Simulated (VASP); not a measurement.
A run of VASP 6.6.1 is set up as follows.

File INCAR:

```
  ALGO = Normal
  EDIFF = 1E-6
  ENCUT = 600
  GGA = PE
  GGA_COMPAT = F
  ISIF = 2
  ISMEAR = 0
  IVDW = 12
  LASPH = T
  LCHARG = T
  LELF = T
  LREAL = F
  LVHAR = T
  LWAVE = F
  NBANDS = 12
  NELM = 120
  PREC = Accurate
  SIGMA = 0.1
```

The input KPOINTS:

```
k-points
0
Gamma
  6 6 6
```

POSCAR

```
HC2
1.0
    2.9632977513      0.0000000000      0.0000000000
   -1.4816488757      2.5662911316      0.0000000000
    0.0000000000      0.0000000000      3.9929018400
H C
1 2
Direct
    0.0000000000      0.0000000000      0.0000000000
    0.0000000000      0.0000000000      0.6589799362
    0.0000000000      0.0000000000      0.3410200638
```

Potentials or basis: VASP PAW PBE potentials, release 64 (H, C).

The run is started by

```bash
$ cat potpaw_PBE.64/H/POTCAR potpaw_PBE.64/C/POTCAR > POTCAR
$ mpirun -np 1 vasp_std > vasp.out
```

**Question.** Estimate the dispersion energy per atom.

**Answer.** -0.110 eV.

**Question.** Predict the band gap on the k mesh.

**Answer.** Zero (an odd number of electrons rules out a gap without spin polarisation).

**Question.** Estimate the pressure.

**Answer.** 0.0 GPa.

**Question.** Predict the largest force.

**Answer.** 0.057 eV/Å.

Stress tensor (GPa, compression positive):
```
-0.28  0.00  0.00
 0.00 -0.28  0.00
 0.00  0.00  0.46
```

Caveat: the k points lie up to 0.41 Å⁻¹ apart, too coarse for converged energies and pressures of a metal; an odd number of electrons without spin polarisation forces a metal; a magnetic or distorted state may lie lower.

Cost: the PBE+D3(BJ) single point behind this (3 atoms in its input) took 8.6 s of wall time on one MPI rank of Intel Xeon 8481C. The host was shared with other jobs, which can slow a run.
